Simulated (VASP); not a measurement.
Input of a VASP 6.6.1 run:

Contents of INCAR:

```
ALGO = Normal
EDIFF = 1E-6
ENCUT = 520
GGA = PE
ISIF = 2
ISMEAR = 0
LASPH = True
LCHARG = False
LREAL = Auto
LWAVE = False
NBANDS = 74
NELM = 60
PREC = Accurate
SIGMA = 0.1
```

Contents of KPOINTS:

```
k-points
0
Gamma
  4 4 3
```

The input POSCAR:

```
C26N
1.0
    4.9330655670     -4.2721600996      0.0000000000
   -6.1663319588     -2.1360800497      0.0000000000
    0.0000000000      0.0000000000     -8.4654494173
N C
1 26
Direct
    0.7762855570      0.8061631978      0.7500000000
    0.1422789256      0.7144603917      0.7500000000
    0.7262201303      0.5794393975      0.7500000000
    0.2959212961      0.4485130478      0.7500000000
    0.8443407748      0.2654163416      0.7500000000
    0.4259055182      0.1449451359      0.7500000000
   -0.0016488293     -0.0070609825      0.7500000000
    0.5712982540      0.8567369887      0.2500000000
    0.1427559972      0.7138978308      0.2500000000
    0.7141301157      0.5710294858      0.2500000000
    0.2856267525      0.4282141428      0.2500000000
    0.8570101234      0.2852854348      0.2500000000
    0.4284435720      0.1424136160      0.2500000000
   -0.0001699060     -0.0003927584      0.2500000000
    0.3431206937      0.6941498867      0.7500000000
    0.9030419181      0.5137509939      0.7500000000
    0.4807882381      0.3895646153      0.7500000000
    0.0481476661      0.2404225849      0.7500000000
    0.5930801724      0.0726360214      0.7500000000
    0.1862824115      0.9527068634      0.7500000000
    0.5236784561      0.6187009795      0.2500000000
    0.0951087449      0.4757876858      0.2500000000
    0.6665244868      0.3329254005      0.2500000000
    0.2379658464      0.1900906868      0.2500000000
    0.8093400271      0.0471923000      0.2500000000
    0.3808515240      0.9043542637      0.2500000000
    0.9522429622      0.7615135907      0.2500000000
```

Potentials or basis: VASP PAW PBE potentials, release 64 (N, C).

Command:

```bash
$ cat potpaw_PBE.64/N/POTCAR potpaw_PBE.64/C/POTCAR > POTCAR
$ mpirun -np 1 vasp_std > vasp.out
```

(1) Predict the band gap on the k mesh.

(2) Estimate the largest force.

(3) Estimate the pressure.

Answers

(1) zero (an odd number of electrons rules out a gap without spin polarisation).

(2) 0.053 eV/Å.

(3) -3.1 GPa.

Caveat: the cell differs from its parent crystal (atoms taken out, then relaxed in part); an odd number of electrons without spin polarisation forces a metal; a magnetic or distorted state may lie lower.

The PBE single point behind this (27 atoms in its input) took 5.9 min of wall time on one MPI rank of AMD EPYC 9R45 (Zen 5). The host was shared with other jobs, which can slow a run.
